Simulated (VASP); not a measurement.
Input of a VASP 6.6.1 run:

Contents of INCAR:

```
SYSTEM = Cr
ALGO     = Normal         ! electronic algorithm
EDIFF    = 1E-6           ! SCF threshold, eV
ENCUT    = 500            ! plane-wave cutoff, eV
GGA      = PE             ! functional
GGA_COMPAT= .False.      
ISIF     = 2              ! what is computed and relaxed
ISMEAR   = -1             ! smearing method
LASPH    = .True.         ! aspherical terms in the spheres
LCHARG   = .False.        ! write CHGCAR
LREAL    = .False.        ! projectors in reciprocal space
LWAVE    = .False.        ! write WAVECAR
NBANDS   = 12             ! bands
NELM     = 120            ! most SCF steps
PREC     = Accurate       ! precision mode
SIGMA    = 0.1            ! smearing width, eV
```

The input KPOINTS:

```
k-points
0
Gamma
  4 4 4
  0 0 0
```

POSCAR

```
Cr
1.0
   -1.4243177237      1.4243177237      1.4243177237
    1.4243177237     -1.4243177237      1.4243177237
    1.4243177237      1.4243177237     -1.4243177237
Cr
1
Direct
    0.0000000000      0.0000000000      0.0000000000
```

Potentials or basis: VASP PAW PBE potentials, release 64 (Cr_pv).

Launch:

```sh
$ cat potpaw_PBE.64/Cr_pv/POTCAR > POTCAR
$ mpirun -np 1 vasp_std > vasp.out
```

(1) Estimate the pressure.

(2) Estimate the band gap on the k mesh.

## Answers

(1) -1.6 GPa.

(2) zero (band 6 reaches 13.55 eV, above the bottom of band 7 at 10.17 eV).

Caveat: the k points lie up to 0.78 Å⁻¹ apart; the run has no spin polarisation.

Timing: the PBE single point behind this took 1.8 s of wall time on one MPI rank of Intel Xeon 6975P-C (Granite Rapids). The host was shared with other jobs, which can slow a run.
